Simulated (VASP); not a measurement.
# MgS: single point with PBEsol

The system is MgS.

```
Mg S
1.0
     3.99625    0.00000    0.00000
     0.00000    5.65155    0.00000
     0.00000    0.00000    3.99625
Mg S
2 2
Cartesian
  0.0000 0.0000 0.0000
  1.9981 2.8258 1.9981
  1.9981 1.4129 0.0000
  0.0000 4.2387 1.9981
```

| Property | Result |
| --- | --- |
| Program | VASP 6.6.1 |
| Task | single point |
| Functional | PBEsol |
| Potentials or basis | VASP PAW PBE potentials, release 64 (Mg, S) |
| Cutoff | 600 eV |
| k mesh | 4 × 4 × 4 |
| Occupations | gaussian, width 0.1 eV |
| Spin | no spin polarisation |

```
Pressure               : 0.0 GPa
Band gap on the k mesh : 3.32 eV
```

Levels at points of the mesh, in eV from the valence-band top:
```csv
k point,band 4,band 5,band 6,band 7,band 8,band 9,band 10,band 11,band 12,band 13
"(0.00, 0.00, 0.00)",-1.06,-1.06,0.00,0.00,0.00,3.32,3.70,5.55,7.88,7.88
"(0.50, 0.00, 0.00)",-2.48,-1.43,-1.43,-0.35,-0.35,6.27,6.27,6.71,6.71,7.90
"(0.00, 0.50, 0.00)",-1.79,-0.58,-0.58,-0.58,-0.58,5.03,5.03,6.44,6.44,8.31
"(0.50, 0.50, 0.00)",-3.20,-0.33,-0.33,-0.33,-0.33,5.01,5.01,7.55,7.55,7.55
"(0.50, 0.00, 0.50)",-2.87,-1.06,-1.06,-1.06,-1.06,3.70,3.70,5.55,5.55,11.08
"(0.50, 0.50, 0.50)",-2.33,-1.89,-1.89,-1.37,-1.37,5.39,5.39,7.91,7.91,8.07
```

Run time: 20 s on 1 thread of Intel Xeon 8481C, on a shared host, peak memory 0.23 GiB.

Caveat: the PAW data sets were made with another functional, which shifts forces and pressure a little. A k mesh can miss the band edges.
